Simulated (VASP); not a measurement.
# Ta (Im-3m) in VASP: settings compared

The runs below take Ta through relaxation of cell and atoms, with revPBE+D3(BJ), PBE+D3(BJ), r2SCAN, r2SCAN+rVV10.

Everything below comes from runs of VASP 6.6.1. Logs are shortened: lines on timing, memory, paths and dates and some standing lists are left out, and cuts for length are marked.

### Step 1. The cell of the first run

It takes space group Im-3m (No. 229, cubic). Conventional cell: a = 3.303 Å, b = 3.303 Å, c = 3.303 Å, α = 90.00°, β = 90.00°, γ = 90.00°. Ta (site symmetry m-3m) has 14 Ta at 2.86 to 3.30 Å within 3.8 Å.

### Step 2. Relaxation of cell and atoms, revPBE+D3(BJ)

The input, INCAR:

```
SYSTEM = Ta
PREC = Accurate ; ENCUT = 500
EDIFF = 1E-7 ; ISMEAR = -1
SIGMA = 0.1 ; LREAL = .FALSE.
LASPH = .TRUE. ; NELM = 120
ALGO = Normal ; ISIF = 3
LWAVE = .FALSE. ; LCHARG = .FALSE.
GGA = RE ; IVDW = 12
IBRION = 2 ; NSW = 80
EDIFFG = -0.02 ; GGA_COMPAT = .FALSE.
NELMIN = 4
```

The input, KPOINTS:

```
regular mesh
0
G
  12 12 12
  0 0 0
```

The input, POSCAR:

```
Ta
1.0
   -1.6512800000      1.6512800000      1.6512800000
    1.6512800000     -1.6512800000      1.6512800000
    1.6512800000      1.6512800000     -1.6512800000
Ta
1
Direct
    0.0000000000      0.0000000000      0.0000000000
```

Potentials or basis: VASP PAW PBE potentials, release 64 (Ta_pv).

Command:

```
$ cat potpaw_PBE.64/Ta_pv/POTCAR > POTCAR
$ mpirun -np 1 vasp_std > vasp.out
```

OUTCAR:

```text
SYSTEM = Ta
   PREC = Accurate
   ENCUT = 500
   EDIFF = 1E-7
   ISMEAR = -1
   LREAL = .FALSE.
   LASPH = .TRUE.
   NELM = 120
   ISIF = 3
   GGA = RE
   IVDW = 12
   IBRION = 2
   NSW = 80
   EDIFFG = -0.02
   NELMIN = 4
 IVDW          = 12

 ion  position               nearest neighbor table
   1  0.000  0.000  0.000-

  LATTYP: Found a body centered cubic cell.
 ALAT       =     3.3025600000

  Lattice vectors:

 A1 = (  -1.6512800000,   1.6512800000,   1.6512800000)
 A2 = (   1.6512800000,  -1.6512800000,   1.6512800000)
 A3 = (   1.6512800000,   1.6512800000,  -1.6512800000)

Analysis of symmetry for initial positions (statically):
=====================================================================
 Subroutine PRICEL returns:
 Original cell was already a primitive cell.

 Routine SETGRP: Setting up the symmetry group for a
 body centered cubic supercell.

 Subroutine GETGRP returns: Found 48 space group operations
 (whereof 48 operations were pure point group operations)
 out of a pool of 48 trial point group operations.

The static configuration has the point symmetry O_h .

Analysis of symmetry for dynamics (positions and initial velocities):
=====================================================================
 Subroutine PRICEL returns:
 Original cell was already a primitive cell.

 Routine SETGRP: Setting up the symmetry group for a
 body centered cubic supercell.

 Subroutine GETGRP returns: Found 48 space group operations
 (whereof 48 operations were pure point group operations)
 out of a pool of 48 trial point group operations.

The dynamic configuration has the point symmetry O_h .

 Subroutine INISYM returns: Found 48 space group operations
 (whereof 48 operations are pure point group operations),
 and found     1 'primitive' translations

----------------------------------------------------------------------------------------

                                     Primitive cell

  volume of cell :      18.0104

  direct lattice vectors                    reciprocal lattice vectors
    -1.651280000  1.651280000  1.651280000     0.000000000  0.302795407  0.302795407
     1.651280000 -1.651280000  1.651280000     0.302795407  0.000000000  0.302795407
[... 68 lines left out ...]
   dimension x,y,z NGX =    24 NGY =   24 NGZ =   24
   dimension x,y,z NGXF=    48 NGYF=   48 NGZF=   48
   ions per type =               1
   NGX,Y,Z   is equivalent  to a cutoff of  13.95, 13.95, 13.95 a.u.
   NGXF,Y,Z  is equivalent  to a cutoff of  27.90, 27.90, 27.90 a.u.
 SYSTEM =  Ta
   PREC   = accura    normal or accurate (medium, high low for compatibility)
   ISTART =      0    job   : 0-new  1-cont  2-samecut
   ICHARG =      2    charge: 1-file 2-atom 10-const
   ISPIN  =      1    spin polarized calculation?
   LNONCOLLINEAR =      F non collinear calculations
   LSORBIT =      F    spin-orbit coupling
   LASPH  =      T    aspherical Exc in radial PAW
   ENCUT  =  500.0 eV  36.75 Ry    6.06 a.u.   5.21  5.21  5.21*2*pi/ulx,y,z
   NELM   =    120;   NELMIN=  4; NELMDL= -5     # of ELM steps
   EDIFF  = 0.1E-06   stopping-criterion for ELM
   LREAL  =      F    real-space projection
   EDIFFG = -.2E-01   stopping-criterion for IOM
   NSW    =     80    number of steps for IOM
   IBRION =      2    ionic relax: 0-MD 1-quasi-New 2-CG
   NFREE  =      1    steps in history (QN), initial steepest desc. (CG)
   ISIF   =      3    stress and relaxation
   ISYM   =      2    0-nonsym 1-usesym 2-fastsym
   POTIM  = 0.5000    time-step for ionic-motion
   TEBEG  =    0.0;   TEEND  =   0.0 temperature during run
   PSTRESS=    0.0 pullay stress
   NELECT =      11.0000    total number of electrons
   NUPDOWN=      -1.0000    fix difference up-down
   EMIN   =  10.00;   EMAX   =-10.00  energy-range for DOS
   EFERMI =   0.00;   METHOD = LEGACY
   ISMEAR =    -1;   SIGMA  =   0.10  broadening in eV -4-tet -1-fermi 0-gaus
   EFERMI_NEDOS =   21; number of points for ismear=-14 and -15
   IALGO  =     38    algorithm
   IMIX   =      4    mixing-type and parameters
     AMIX     =   0.40;   BMIX     =  1.00
     AMIX_MAG =   1.60;   BMIX_MAG =  1.00
  volume/ion in A,a.u.               =      18.01       121.54
  Fermi-wavevector in a.u.,A,eV,Ry     =   1.388988  2.624806 26.249534  1.929286
  Thomas-Fermi vector in A             =   2.513061
   LORBIT       =      0    0 simple, 1 ext, 2 COOP (PROOUT), +10 PAW based schemes
   GGA     = RE    functional components
   LHFCALC =     F    Hartree Fock is set to
   AEXX    =    0.0000 exact exchange contribution
   IVDW    =    12    specifies the selected vdW correction
   LEPSILON=     F    determine dielectric tensor
   LRPA    =     F    only Hartree local field effects (RPA)
 conjugate gradient relaxation of ions
 non-spin polarized calculation
  energy-cutoff  :      500.00
  volume of cell :       18.01
 maximum number of plane-waves:       470
 NGX is ok and might be reduce to    24

--------------------------------------- Ionic step        1  -------------------------------------------

 number of electron      11.0000002 magnetization

 Free energy of the ion-electron system (eV)
  ---------------------------------------------------
  ext. energy  EPLUGINS =         0.00000000
  ---------------------------------------------------
  free energy    TOTEN  =       -11.42276049 eV

  energy without entropy =      -11.37411333  energy(sigma->0) =      -11.39843691

------------------------ aborting loop because EDIFF is reached ----------------------------------------

 Edisp (eV)   -1.17644

 E8    (eV) :    -0.8889
[... 69 lines left out ...]
--------------------------------------- Ionic step        3  -------------------------------------------

 number of electron      11.0000002 magnetization

 Free energy of the ion-electron system (eV)
  ---------------------------------------------------
  ext. energy  EPLUGINS =         0.00000000
  ---------------------------------------------------
  free energy    TOTEN  =       -11.39799663 eV

  energy without entropy =      -11.35244904  energy(sigma->0) =      -11.37522284

 E-fermi :   5.7788     XC(G=0): -12.7166

 val. band max:        5.7667762725   @ k =  -0.4167   0.5000   0.0833
 cond. band min:       5.7937989091   @ k =   0.3333   0.0000   0.0000
 fundamental gap:      0.0270226366
 Fermi energy:         5.7787708847

 k-point     1 :       0.0000    0.0000    0.0000
  band No.  band energies     occupation
      1     -27.2051      2.00000
      2     -27.2051      2.00000
      3     -27.2051      2.00000
      4      -2.2488      2.00000
      5       6.5218      0.00118
      6       6.5218      0.00118
      7       6.5218      0.00118
      8       9.8930      0.00000
      9       9.8930      0.00000
[... 265 lines left out ...]
 k-point    24 :       0.4167    0.0833    0.0833
  band No.  band energies     occupation
      1     -28.3985      2.00000
      2     -27.6760      2.00000
      3     -27.2998      2.00000
      4       1.9230      2.00000
      5       4.0862      2.00000
      6       6.7454      0.00013
      7      10.0575      0.00000
      8      10.8996      0.00000
      9      14.8421      0.00000

 [... further k-points ...]

------------------------ aborting loop because EDIFF is reached ----------------------------------------

 Edisp (eV)   -1.20929

 E8    (eV) :    -0.9138
[... 24 lines left out ...]
  FREE ENERGIE OF THE ION-ELECTRON SYSTEM (eV)
  ---------------------------------------------------
  free  energy   TOTEN  =       -12.6072904217 eV

  energy  without entropy=      -12.5617428307  energy(sigma->0) =      -12.58451663

 reached required accuracy - stopping structural energy minimisation
```

OSZICAR:

```text
N       E                     dE             d eps       ncg     rms          rms(c)
DAV:   1     0.458898467783E+02    0.45890E+02   -0.65441E+03  1296   0.115E+03
DAV:   2    -0.111241686583E+02   -0.57014E+02   -0.56114E+02  1628   0.243E+02
[... 22 lines left out ...]
DAV:   1    -0.116143610916E+02   -0.33323E+00   -0.75541E+00  1316   0.412E+01    0.442E+00
DAV:   2    -0.114359082588E+02    0.17845E+00   -0.24836E-01  1321   0.622E+00    0.153E+00
DAV:   3    -0.113971368615E+02    0.38771E-01   -0.12910E-01  1349   0.435E+00    0.519E-01
DAV:   4    -0.113979943688E+02   -0.85751E-03   -0.16068E-03  1490   0.474E-01    0.570E-02
DAV:   5    -0.113979964449E+02   -0.20761E-05   -0.11572E-04  1359   0.125E-01    0.335E-02
DAV:   6    -0.113979966725E+02   -0.22756E-06   -0.26357E-06  1369   0.227E-02    0.337E-03
DAV:   7    -0.113979966310E+02    0.41452E-07   -0.39675E-08   932   0.280E-03
   3 F= -.12607290E+02 E0= -.12584517E+02  d E =-.809344E-02
```

CONTCAR:

```text
Ta
   1.00000000000000
    -1.6366441947682682    1.6366441947682682    1.6366441947682682
     1.6366441947682682   -1.6366441947682682    1.6366441947682682
     1.6366441947682682    1.6366441947682682   -1.6366441947682682
  Ta
     1
Direct
     0.0000000000000000    0.0000000000000000    0.0000000000000000

  0.00000000E+00  0.00000000E+00  0.00000000E+00
```

It took 37 s on 1 thread of Intel Xeon 8259CL, shared host; peak memory 0.16 GiB.

Results:

```
Free energy                           : -12.6073 eV
Relaxed volume                        : 17.54 Å³/atom
Relaxed cell                          : a = 2.835 Å, b = 2.835 Å, c = 2.835 Å, α = 109.47°, β = 109.47°, γ = 109.47°
Space group after relaxing (to 0.1 Å) : Im-3m (No. 229)
Energy gained by relaxing             : 8.1 meV/atom
Ionic steps                           : 3
Pressure after relaxing               : -0.1 GPa
Band gap on the k mesh                : zero (an odd number of electrons rules out a gap without spin polarisation)
Dispersion energy per atom            : -1.209 eV
```

The path:
```tsv
step	energy change (eV)	largest force (eV/Å)	pressure (GPa)	volume (Å³)
1	0.0000	0.0000	-5.24	18.01
2	0.0323	0.0000	13.50	16.52
3	-0.0081	0.0000	-0.10	17.54
```

Final structure:
```
CELL_PARAMETERS angstrom
-1.63664 1.63664 1.63664
1.63664 -1.63664 1.63664
1.63664 1.63664 -1.63664
ATOMIC_POSITIONS crystal
Ta 0.00000 0.00000 0.00000
```

Levels at points of the mesh, in eV from the Fermi level:
| k point | band 2 | band 3 | band 4 | band 5 | band 6 | band 7 | band 8 | band 9 |
| --- | --- | --- | --- | --- | --- | --- | --- | --- |
| (0.00, 0.00, 0.00) | -32.98 | -32.98 | -8.03 | 0.74 | 0.74 | 0.74 | 4.11 | 4.11 |
| (0.50, 0.00, 0.00) | -33.39 | -32.99 | -4.50 | -1.62 | 1.68 | 4.02 | 5.08 | 8.07 |
| (0.50, 0.50, 0.50) | -33.87 | -33.87 | -3.97 | -3.97 | 7.06 | 7.06 | 7.06 | 8.88 |

Caveat: the dispersion term is far too large for a dense solid, which distorts pressure and volume; the PAW data sets were made with another functional, which shifts forces and pressure a little; spin-orbit coupling is left out, which moves the levels of the heavy elements.

### Step 3. Relaxation of cell and atoms, PBE+D3(BJ)

The input, INCAR:

```
SYSTEM = Ta
ALGO = Normal ; EDIFF = 1E-7
EDIFFG = -0.02 ; ENCUT = 500
GGA = PE ; GGA_COMPAT = .FALSE.
IBRION = 2 ; ISIF = 3
ISMEAR = -1 ; IVDW = 12
LASPH = .TRUE. ; LCHARG = .FALSE.
LREAL = .FALSE. ; LWAVE = .FALSE.
NELM = 120 ; NELMIN = 4
NSW = 80 ; PREC = Accurate
SIGMA = 0.1
```

The input, KPOINTS:

```
k-points
0
G
  12 12 12
  0 0 0
```

POSCAR is that of step 2.

Potentials or basis: VASP PAW PBE potentials, release 64 (Ta_pv).

Command:

```
$ cat potpaw_PBE.64/Ta_pv/POTCAR > POTCAR
$ mpirun -np 1 vasp_std > vasp.out
```

It took 37 s on 1 thread of Intel Xeon 8259CL, shared host; peak memory 0.16 GiB.

The run converged. Its results:

| Property | Result |
| --- | --- |
| Free energy | -12.4936 eV |
| Relaxed volume | 17.73 Å³/atom |
| Relaxed cell | a = 2.845 Å, b = 2.845 Å, c = 2.845 Å, α = 109.47°, β = 109.47°, γ = 109.47° |
| Space group after relaxing (to 0.1 Å) | Im-3m (No. 229) |
| Energy gained by relaxing | 2.8 meV/atom |
| Ionic steps | 3 |
| Pressure after relaxing | 0.0 GPa |
| Band gap on the k mesh | zero (an odd number of electrons rules out a gap without spin polarisation) |
| Dispersion energy per atom | -0.673 eV |

The path:
```csv
step,energy change (eV),largest force (eV/Å),pressure (GPa),volume (Å³)
1,0.0000,0.0000,-3.07,18.01
2,0.0107,0.0000,7.38,17.13
3,-0.0028,0.0000,-0.03,17.73
```

Final structure:
```yaml
crystal:
  lattice:
    - [-1.64267, 1.64267, 1.64267]
    - [1.64267, -1.64267, 1.64267]
    - [1.64267, 1.64267, -1.64267]
  atoms:
    - { symbol: Ta, position: [0.00000, 0.00000, 0.00000] }
```

Levels at points of the mesh, in eV from the Fermi level:
| k point | band 2 | band 3 | band 4 | band 5 | band 6 | band 7 | band 8 | band 9 |
| --- | --- | --- | --- | --- | --- | --- | --- | --- |
| (0.00, 0.00, 0.00) | -33.01 | -33.01 | -7.98 | 0.73 | 0.73 | 0.73 | 4.06 | 4.06 |
| (0.50, 0.00, 0.00) | -33.40 | -33.01 | -4.45 | -1.59 | 1.65 | 3.95 | 5.00 | 7.95 |
| (0.50, 0.50, 0.50) | -33.87 | -33.87 | -3.90 | -3.90 | 6.97 | 6.97 | 6.97 | 8.79 |

Caveat: spin-orbit coupling is left out, which moves the levels of the heavy elements.

### Step 4. Relaxation of cell and atoms, r2SCAN

POSCAR is that of step 3.

The input, INCAR.step1:

```
PREC     = Accurate       # precision mode
ENCUT    = 550            # plane-wave cutoff, eV
ISMEAR   = -1             # smearing method
SIGMA    = 0.1            # smearing width, eV
LREAL    = False          # projectors in reciprocal space
LASPH    = True           # aspherical terms in the spheres
NELM     = 120            # most SCF steps
GGA      = PE             # functional
ALGO     = Normal         # electronic algorithm
EDIFF    = 1E-5           # SCF threshold, eV
LWAVE    = True           # write WAVECAR
LCHARG   = False          # write CHGCAR
GGA_COMPAT= False        
IBRION   = 2              # ionic algorithm
ISIF     = 3              # what is computed and relaxed
EDIFFG   = -0.005         # ionic threshold
NELMIN   = 4            
NSW      = 100            # ionic steps
```

The input, INCAR.step2:

```
PREC     = Accurate       # precision mode
ENCUT    = 550            # plane-wave cutoff, eV
EDIFF    = 1E-7           # SCF threshold, eV
ISMEAR   = -1             # smearing method
SIGMA    = 0.1            # smearing width, eV
LREAL    = False          # projectors in reciprocal space
LASPH    = True           # aspherical terms in the spheres
NELM     = 120            # most SCF steps
ALGO     = Normal         # electronic algorithm
ISIF     = 3              # what is computed and relaxed
LWAVE    = False          # write WAVECAR
LCHARG   = False          # write CHGCAR
METAGGA  = R2SCAN         # meta-GGA
LMIXTAU  = True         
IBRION   = 2              # ionic algorithm
NSW      = 80             # ionic steps
EDIFFG   = -0.02          # ionic threshold
ISTART   = 1            
GGA_COMPAT= False        
NELMIN   = 4
```

The input, KPOINTS:

```
Automatic mesh
0
Gamma
  12 12 12
```

Potentials or basis: VASP PAW PBE potentials, release 64 (Ta_pv).

Command:

```
$ cat potpaw_PBE.64/Ta_pv/POTCAR > POTCAR
$ cp INCAR.step1 INCAR
$ mpirun -np 1 vasp_std > vasp.out
$ cp INCAR.step2 INCAR
$ mpirun -np 1 vasp_std > vasp.out
```

OUTCAR:

```text
PREC = Accurate
   ENCUT = 550
   EDIFF = 1E-7
   ISMEAR = -1
   LREAL = False
   LASPH = True
   NELM = 120
   ISIF = 3
   METAGGA = R2SCAN
   IBRION = 2
   NSW = 80
   EDIFFG = -0.02
   ISTART = 1
   NELMIN = 4

 ion  position               nearest neighbor table
   1  0.000  0.000  0.000-

  LATTYP: Found a body centered cubic cell.
 ALAT       =     3.3025600000

  Lattice vectors:

 A1 = (  -1.6512800000,   1.6512800000,   1.6512800000)
 A2 = (   1.6512800000,  -1.6512800000,   1.6512800000)
 A3 = (   1.6512800000,   1.6512800000,  -1.6512800000)

Analysis of symmetry for initial positions (statically):
=====================================================================
 Subroutine PRICEL returns:
 Original cell was already a primitive cell.

[... 253 lines left out ...]
 Fermi energy:         5.2672985279

 k-point     1 :       0.0000    0.0000    0.0000
  band No.  band energies     occupation
      1     -28.9659      2.00000
      2     -28.9659      2.00000
      3     -28.9659      2.00000
      4      -3.0299      2.00000
      5       6.1193      0.00040
      6       6.1193      0.00040
      7       6.1193      0.00040
      8       9.5889      0.00000
      9       9.5889      0.00000
[... 265 lines left out ...]
 k-point    24 :       0.4167    0.0833    0.0833
  band No.  band energies     occupation
      1     -30.0976      2.00000
      2     -29.4107      2.00000
      3     -29.0546      2.00000
      4       1.3843      2.00000
      5       3.6292      2.00000
      6       6.0384      0.00090
      7       9.7174      0.00000
      8      10.5583      0.00000
      9      14.3029      0.00000

 [... further k-points ...]

------------------------ aborting loop because EDIFF is reached ----------------------------------------

  FORCE on cell =-STRESS in cart. coord.  units (eV):
  Direction    XX          YY          ZZ          XY          YZ          ZX
  --------------------------------------------------------------------------------------
  -------------------------------------------------------------------------------------
  Total        0.0008742      0.0008742      0.0008742      0.0000000      0.0000000     -0.0000000
  in kB        0.0772966      0.0772966      0.0772966      0.0000000      0.0000000     -0.0000000
  external PRESSURE =       0.0772966 kB  Pullay stress =       0.0000000 kB
[... 16 lines left out ...]
  FREE ENERGIE OF THE ION-ELECTRON SYSTEM (eV)
  ---------------------------------------------------
  free  energy   TOTEN  =       -48.5954308328 eV

  energy  without entropy=      -48.5462672962  energy(sigma->0) =      -48.57084906

 reached required accuracy - stopping structural energy minimisation
```

OSZICAR.step1:

```text
N       E                     dE             d eps       ncg     rms          rms(c)
DAV:   1     0.485452156108E+02    0.48545E+02   -0.67930E+03  1304   0.122E+03
DAV:   2    -0.115317597702E+02   -0.60077E+02   -0.59044E+02  1615   0.253E+02
[... 15 lines left out ...]
   2 F= -.11818762E+02 E0= -.11792446E+02  d E =0.992018E-02
       N       E                     dE             d eps       ncg     rms          rms(c)
DAV:   1    -0.119052616574E+02   -0.86497E-01   -0.24250E+00  1318   0.224E+01    0.240E+00
DAV:   2    -0.118443016032E+02    0.60960E-01   -0.84320E-02  1316   0.371E+00    0.813E-01
DAV:   3    -0.118310758777E+02    0.13226E-01   -0.44213E-02  1345   0.256E+00    0.326E-01
DAV:   4    -0.118313616407E+02   -0.28576E-03   -0.59052E-04  1474   0.279E-01    0.377E-02
DAV:   5    -0.118313533739E+02    0.82668E-05   -0.68350E-05  1345   0.999E-02
   3 F= -.11831353E+02 E0= -.11806403E+02  d E =-.267082E-02
```

Run time: 3.3 min. Hardware: 1 thread of Intel Xeon 8259CL, shared host; peak memory 0.16 GiB.

Results:

```
Free energy                           : -48.5954 eV
Relaxed volume                        : 18.12 Å³/atom
Relaxed cell                          : a = 2.866 Å, b = 2.866 Å, c = 2.866 Å, α = 109.47°, β = 109.47°, γ = 109.47°
Space group after relaxing (to 0.1 Å) : Im-3m (No. 229)
Energy gained by relaxing             : 0.4 meV/atom
Ionic steps                           : 3
Pressure after relaxing               : 0.0 GPa
Band gap on the k mesh                : zero (an odd number of electrons rules out a gap without spin polarisation)
```

The path:
| step | energy change (eV) | largest force (eV/Å) | pressure (GPa) | volume (Å³) |
| --- | --- | --- | --- | --- |
| 1 | 0.0000 | 0.0000 | 1.20 | 18.01 |
| 2 | 0.0016 | 0.0000 | -2.57 | 18.37 |
| 3 | -0.0004 | 0.0000 | 0.01 | 18.12 |

Final structure:
```yaml
crystal:
  lattice:
    - [-1.65462, 1.65462, 1.65462]
    - [1.65462, -1.65462, 1.65462]
    - [1.65462, 1.65462, -1.65462]
  atoms:
    - { symbol: Ta, position: [0.00000, 0.00000, 0.00000] }
```

Caveat: the PAW data sets were made with another functional, which shifts forces and pressure a little; spin-orbit coupling is left out, which moves the levels of the heavy elements.

(Continued in part 2 of 2.)

The gap in the log of VASP goes by the Fermi energy; the results here count the filled bands.